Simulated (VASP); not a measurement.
The system is SnP5.

```
CELL_PARAMETERS angstrom
4.11380 0.00000 0.00000
0.00000 4.11380 0.00000
0.00000 0.00000 7.11757
ATOMIC_POSITIONS crystal
Sn 0.00000 0.00000 0.50000
P 0.50000 0.50000 0.83151
P 0.50000 0.50000 0.16849
P 0.50000 0.50000 0.50000
P 0.00000 0.50000 0.00000
P 0.50000 0.00000 0.00000
```

The cell was generated, and may not be a known phase.

- Program: VASP 6.6.1
- Task: relaxation of cell and atoms
- Functional: PBE
- Potentials or basis: VASP PAW PBE potentials, release 64 (Sn_d, P)
- Cutoff: 500 eV
- k mesh: 4 × 4 × 4
- Occupations: gaussian, width 0.1 eV
- Spin: no spin polarisation

At the start: pressure 0.7 GPa; volume 20.08 Å³/atom.

Problem. Where does the relaxation end?

Solution. Over 6 steps the energy falls by 4.9 meV/atom and the volume is 20.44 Å³/atom (+1.8 %); space group P4/mmm (No. 123, to 0.1 Å) before and after.

Step by step:
| step | energy change (eV) | largest force (eV/Å) | pressure (GPa) | volume (Å³) |
| --- | --- | --- | --- | --- |
| 1 | 0.0000 | 0.1119 | 0.70 | 120.45 |
| 2 | -0.0149 | 0.0272 | 0.02 | 121.98 |
| 3 | -0.0198 | 0.1642 | -0.83 | 123.86 |
| 4 | -0.0271 | 0.0746 | -0.57 | 123.62 |
| 5 | -0.0275 | 0.0470 | -0.51 | 123.54 |
| 6 | -0.0292 | 0.0120 | -0.05 | 122.65 |

Final structure:
```
Sn P
1.0
     4.08109    0.00000    0.00000
     0.00000    4.08109    0.00000
     0.00000    0.00000    7.36402
Sn P
1 5
Direct
  0.00000 0.00000 0.50000
  0.50000 0.50000 0.83035
  0.50000 0.50000 0.16965
  0.50000 0.50000 0.50000
  0.00000 0.50000 0.00000
  0.50000 0.00000 0.00000
```

Caveat: the k points lie up to 0.38 Å⁻¹ apart in the final cell, too coarse for converged energies and pressures of a metal; an odd number of electrons without spin polarisation forces a metal; a magnetic or distorted state may lie lower.

The PBE cell relaxation behind this (6 atoms in its input) took 94 s on one MPI rank of Intel Xeon 6975P-C (Granite Rapids). Command: `mpirun -np 1 vasp_std > vasp.out`. The host was shared, so the time is rough.
